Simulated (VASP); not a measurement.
Write the native input for VASP 6.6.1 that does the following.

```yaml
Task: single point
Functional: PBEsol
Potentials_or_basis: VASP PAW PBE potentials, release 64 (Se, I, Cu)
Cutoff: 600 eV
k_mesh: 4 × 4 × 4
Occupations: gaussian, width 0.05 eV
Spin: no spin polarisation
Dipole_correction: no
Further_INCAR_settings: ALGO = Normal; EDIFF = 1e-06; NBANDS = 31
```

The structure of Cu3SeI lies in POSCAR:

```
Cu3SeI
1.0
    5.9400000000      0.0000000000      0.0000000000
    0.0000000000      5.9400000000      0.0000000000
    0.0000000000      0.0000000000      5.9400000000
Se I Cu
1 1 3
Direct
    0.0000000000      0.0000000000      0.0000000000
    0.5000000000      0.5000000000      0.5000000000
    0.5000000000      0.5000000000      0.0000000000
    0.5000000000      0.0000000000      0.5000000000
    0.0000000000      0.5000000000      0.5000000000
```

One way to write it, as run:

INCAR

```
SYSTEM = Cu3SeI
PREC = Accurate
ENCUT = 600
EDIFF = 1E-6
ISMEAR = 0
SIGMA = 0.05
LREAL = .False.
LASPH = .True.
NELM = 120
ALGO = Normal
ISIF = 2
LWAVE = .False.
LCHARG = .False.
GGA = PS
NBANDS = 31
GGA_COMPAT = .False.
```

KPOINTS

```
regular mesh
0
Gamma
  4 4 4
  0 0 0
```

Potentials or basis: VASP PAW PBE potentials, release 64 (Se, I, Cu).

Command:

```bash
$ cat potpaw_PBE.64/Se/POTCAR potpaw_PBE.64/I/POTCAR potpaw_PBE.64/Cu/POTCAR > POTCAR
$ mpirun -np 1 vasp_std > vasp.out
```

It gave:

```
Pressure               : -6.7 GPa
Band gap on the k mesh : zero (bands 23 and 24 overlap by 0.12 eV)
```

Caveat: the cell stands under tension; semilocal functionals underestimate gaps, and a narrow one can read as zero; the PAW data sets were made with another functional, which shifts forces and pressure a little; spin-orbit coupling is left out, which moves the levels of the heavy elements.

Wall time 110 s on 1 thread of Intel Xeon 8481C, on a shared host, peak memory 0.37 GiB.
